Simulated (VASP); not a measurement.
The system is AlFe.

```xyz
4
Lattice="2.9100 0.0000 0.0000 0.0000 2.9100 0.0000 0.0000 0.0000 5.8200" Properties=species:S:1:pos:R:3 pbc="T T T"
Al    0.0000    0.0000    0.0000
Al    0.0000    0.0000    2.9100
Fe    1.4550    1.4550    1.4550
Fe    1.4550    1.4550    4.3650
```

Base run:

```yaml
Program: VASP 6.6.1
Functional: PBE
Potentials_or_basis: VASP PAW PBE potentials, release 64 (Al, Fe)
Cutoff: 520 eV
k_mesh: 10 × 10 × 5
Occupations: fermi-dirac, width 0.1 eV
Spin: no spin polarisation
```

Its results: band gap on the k mesh zero (bands 11 and 12 overlap by 1.30 eV); pressure -6.6 GPa.

The run is repeated on the same cell with these changes: spin from no spin polarisation to collinear spin, antiferromagnetic start; further incar settings from ALGO = Normal; EDIFF = 1e-06; NBANDS = 19 to ALGO = Normal; EDIFF = 1e-06; NBANDS = 23. What comes out?

Band gap on the k mesh zero (filled and empty bands overlap); pressure -5.6 GPa; net moment 0.00 μB per cell; site moments Al +0.00; Fe +0.73, -0.73 μB.

Caveats: the cell stands under tension; the antiferromagnetic order is the one typed at the start, and another may lie lower (at least some runs).

Time and hardware: of two timed runs behind this (PBE single point; inputs of 4 atoms), the shorter needed 36 s of wall time and the longer 1.9 min, on one MPI rank of Intel Xeon 8481C. Launch command: `mpirun -np 1 vasp_std > vasp.out`. The hosts were shared with other jobs.
